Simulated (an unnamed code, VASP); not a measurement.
One calculation of Hg, two programs

```
Hg
1.0
    -1.80054    1.80054    1.80054
     1.80054   -1.80054    1.80054
     1.80054    1.80054   -1.80054
Hg
1
Cartesian
  0.0000 0.0000 0.0000
```

Alike in both runs: task single point; functional LDA; k mesh 14 × 14 × 14; occupations fermi-dirac, width 0.1 eV; no spin polarisation.

|  | VASP | unnamed code |
| --- | --- | --- |
| version | VASP 6.6.1 | unnamed code |
| potentials or method | VASP PAW LDA potentials, release 64 (Hg) | plane waves (420 eV) with PAW, scalar-relativistic |
| plane-wave cutoff (eV) | 520 | 420 |
| valence electrons in the cell | 12 | 20 |

|  | VASP | unnamed code | unnamed code less VASP |
| --- | --- | --- | --- |
| pressure (GPa) | -1.1 | -1.6 | -0.47 |

The unnamed code warns that its potentials were made for another functional, while VASP's fit it. LDA's correlation is that of Perdew and Zunger in VASP and of Perdew and Wang (1992) in the unnamed code. VASP's potentials hold 12 valence electrons a cell and the unnamed code's 20, so a difference there can come from the potentials and not from the codes.

Spin-orbit coupling is off throughout.

Cost of the runs:

- unnamed code: 1.3 s of wall time on 2 threads of an Arm Neoverse V2.

Each run was timed once on a host shared with other jobs, which can slow it. A time includes anything else that the run computed. The unnamed code was a development build.
